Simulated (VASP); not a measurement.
Si: single point with LDA

Si:

```
Si
1.0
     0.00000    2.70073    2.70073
     2.70073    0.00000    2.70073
     2.70073    2.70073    0.00000
Si
2
Direct
  0.00000 0.00000 0.00000
  0.25000 0.25000 0.25000
```

```
Program                : VASP 6.6.1
Task                   : single point
Functional             : LDA
Potentials or basis    : VASP PAW LDA potentials, release 64 (Si)
Cutoff                 : 500 eV
k mesh                 : 12 × 12 × 12
Occupations            : gaussian, width 0.02 eV
Spin                   : no spin polarisation
Dipole correction      : no
Further INCAR settings : ALGO = Normal; EDIFF = 1e-06; NBANDS = 11
```

The pressure is 0.1 GPa and the band gap on the k mesh is 0.44 eV (least direct gap 2.53 eV).

Levels at points of the mesh, in eV from the valence-band top:
```
           k point  band 1  band 2  band 3  band 4  band 5  band 6  band 7  band 8  band 9
(0.00, 0.00, 0.00)  -12.07    0.00    0.00    0.00    2.53    2.53    2.53    3.40    7.74
(0.50, 0.00, 0.00)   -9.69   -7.07   -1.21   -1.21    1.49    3.29    3.29    7.54   10.56
(0.50, 0.50, 0.00)   -7.87   -7.87   -2.90   -2.90    0.57    0.57   10.12   10.12   10.97
```

Wall time 18 s on 1 thread of Intel(R) Xeon(R) Processor (Emerald Rapids), on a shared host, peak memory 0.14 GiB.

A k mesh can miss the band edges.
